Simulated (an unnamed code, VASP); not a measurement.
SnRu4 in VASP and in the unnamed code

```xyz
5
Lattice="6.1810 0.0000 0.0000 0.0000 6.1810 0.0000 0.0000 0.0000 2.6596" Properties=species:S:1:pos:R:3 pbc="T T T"
Sn    3.0905    3.0905    1.3298
Ru    1.1543    1.1543    1.3298
Ru    5.0268    5.0268    1.3298
Ru    1.1543    5.0268    1.3298
Ru    5.0268    1.1543    1.3298
```

Alike in both runs: functional PBE; k mesh 4 × 4 × 6; occupations gaussian, width 0.1 eV; no spin polarisation.

The unnamed code relaxed the structure, and its values are those at the end. VASP's run is a single point on that final structure, the one shown.

```csv
,VASP,unnamed code
version,VASP 6.6.1,unnamed code
potentials or method,"VASP PAW PBE potentials, release 64 (Sn_d, Ru_sv)","scalar-relativistic, plane waves, PAW"
plane-wave cutoff (eV),560,420
valence electrons in the cell,78,78
```

The unnamed code gave:

| Quantity | Value |
| --- | --- |
| gap on the k mesh at the Fermi level (eV) | none |
| pressure (GPa) | 0.0 |
| rms of the force components (eV/Å) | 0.014 |

Task: Estimate VASP's values.

Result: gap on the k mesh at the Fermi level (eV): none; pressure (GPa): -0.2; rms of the force components (eV/Å): 0.006.

A gap of «none» marks a metal or a gap that the smearing closes. The functional is the same, so the differences come from potentials, cutoffs and numerics.

The k mesh is coarse, so the values compare programs but aren't converged.

How long it took:

- unnamed code: 77 s of wall time on 1 thread of an AMD EPYC (Zen 3), started by `dft run input.yaml --threads 1 --pin off --max-ram 2560MiB --backend cpu --events-out ev --progress --plain --runs-dir out`.

Each run was timed once on a shared host, so it is rough. The unnamed code's time covers its whole relaxation, of 4 steps. The unnamed code was a development build. These times show the scale of the cost.
